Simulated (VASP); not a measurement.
A run of VASP 6.6.1 is set up as follows.

INCAR

```
SYSTEM = LaO4
PREC = Accurate
ENCUT = 600
EDIFF = 1E-7
ISMEAR = 0
SIGMA = 0.1
LREAL = .False.
LASPH = .True.
NELM = 60
ALGO = Normal
ISIF = 3
LWAVE = .False.
LCHARG = .False.
GGA = PE
IBRION = 2
NSW = 100
EDIFFG = -0.01
```

KPOINTS

```
Automatic mesh
0
Gamma
  12 12 12
  0 0 0
```

Contents of POSCAR:

```
LaO4
1.0
   -2.1955871839      2.1955871839      3.1014566935
    2.1955871839     -2.1955871839      3.1014566935
    2.1955871839      2.1955871839     -3.1014566935
La O
1 4
Direct
    0.0000000000      0.0000000000      0.0000000000
    0.7500000000      0.2500000000      0.5000000000
    0.2500000000      0.7500000000      0.5000000000
    0.4016675442      0.4016675442      0.0000000000
    0.5983324558      0.5983324558      0.0000000000
```

Potentials or basis: VASP PAW PBE potentials, release 64 (La, O).

Run with:

```sh
$ cat potpaw_PBE.64/La/POTCAR potpaw_PBE.64/O/POTCAR > POTCAR
$ mpirun -np 1 vasp_std > vasp.out
```

Question: What does it give for the space group after relaxing (to 0.1 Å)?

Answer: I4/mmm (No. 139).

Question: Predict the relaxed cell.

Answer: a = 4.388 Å, b = 4.388 Å, c = 4.388 Å, α = 119.91°, β = 119.91°, γ = 90.15°.

Question: Predict the relaxed volume.

Answer: 11.96 Å³/atom.

Final structure:
```
La O
1.0
    -2.19678    2.19678    3.09873
     2.19678   -2.19678    3.09873
     2.19678    2.19678   -3.09873
La O
1 4
Direct
  0.00000 0.00000 0.00000
  0.75000 0.25000 0.50000
  0.25000 0.75000 0.50000
  0.40022 0.40022 0.00000
  0.59978 0.59978 0.00000
```

Caveat: the standard files for N, O and F lose accuracy on very short bonds; an odd number of electrons without spin polarisation forces a metal; a magnetic or distorted state may lie lower.

The PBE cell relaxation behind this (5 atoms in its input) took 44 min (wall time) on one MPI rank of Intel Xeon 8259CL. The host was shared with other jobs.
